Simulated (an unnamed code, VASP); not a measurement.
# One calculation of ZnRe2, two programs

INCAR

```
ALGO = Normal
EDIFF = 1E-7
EDIFFG = -0.01
ENCUT = 560
GGA_COMPAT = False
IBRION = 2
ISIF = 3
ISMEAR = -1
LASPH = True
LCHARG = False
LREAL = False
LWAVE = False
NELM = 120
NELMIN = 4
NSW = 60
PREC = Accurate
SIGMA = 0.05
```

File KPOINTS:

```
k-points
0
Gamma
  8 8 8
```

The input POSCAR:

```
ZnRe2
1.0
    0.0000000000      2.8955600000      2.8955600000
    2.8955600000      0.0000000000      2.8955600000
    2.8955600000      2.8955600000      0.0000000000
Zn Re
1 2
Direct
    0.0000000000      0.0000000000      0.0000000000
    0.7500000000      0.7500000000      0.7500000000
    0.2500000000      0.2500000000      0.2500000000
```

File input.yaml:

```yaml
crystal:
  lattice:
    - [0.0, 2.89556, 2.89556]
    - [2.89556, 0.0, 2.89556]
    - [2.89556, 2.89556, 0.0]
  atoms:
    - { symbol: Zn, position: [0.0, 0.0, 0.0] }
    - { symbol: Re, position: [0.75, 0.75, 0.75] }
    - { symbol: Re, position: [0.25, 0.25, 0.25] }
hamiltonian:
  xc: lda
  pseudopotentials: { kind: paw }
kpoints:
  mp_grid: { grid: [8, 8, 8] }
scf:
  occupations: { method: fermi_dirac, width: 0.05 }
output:
  forces: true
  stress: true
  eigenvalues: true
relax:
  f_tol: 0.01
  max_steps: 40
  cell: { stress_tol: 0.05 }
```

Alike in both runs: task relaxation of cell and atoms; functional LDA; k mesh 8 × 8 × 8; occupations fermi-dirac, width 0.05 eV; no spin polarisation.

|  | VASP | unnamed code |
| --- | --- | --- |
| version | VASP 6.6.1 | unnamed code |
| potentials or method | VASP PAW LDA potentials, release 64 (Zn, Re_sv_GW) | unnamed-code PAW |
| plane-wave cutoff (eV) | 560 | 420 |
| valence electrons in the cell | 42 | 42 |

The unnamed code gave:

```
gap on the k mesh at the Fermi level, each at its own relaxed structure (eV)  : none
relaxed volume (Å³/atom)                                                      : 15.31
relaxed length of the cell vector where the two differ most in proportion (Å) : 4.020
```

Task: What did VASP give for the same quantities?

Result: gap on the k mesh at the Fermi level, each at its own relaxed structure (eV): none; relaxed volume (Å³/atom): 15.36; relaxed length of the cell vector where the two differ most in proportion (Å): 4.024.

LDA's correlation is that of Perdew and Zunger in VASP and of Perdew and Wang (1992) in the unnamed code. A gap of «none» marks a metal or a gap that the smearing closes.

Neither program's run includes spin-orbit coupling. Noted on the unnamed code's run: the plane-wave basis is chosen anew once the cell has moved, so the energies of steps on either side of that aren't comparable.

Cost of the runs:

|  | VASP | unnamed code |
| --- | --- | --- |
| wall time | not given | 5.1 s |
| run on | 1 core | 2 threads |
| processor | AMD EPYC 7571 | Arm Neoverse V2 |
| launch command | `mpirun -np 1 vasp_std > vasp.out` | `dft run input.yaml --threads 2 --pin off --max-ram 5632MiB --backend cpu --events-out ev --progress --plain --runs-dir out` |

Each time is that of a single run on a host shared with other jobs, which can slow it. The unnamed code's time covers its whole relaxation, of 5 steps. The unnamed code was a development build. These times show the scale of the cost.
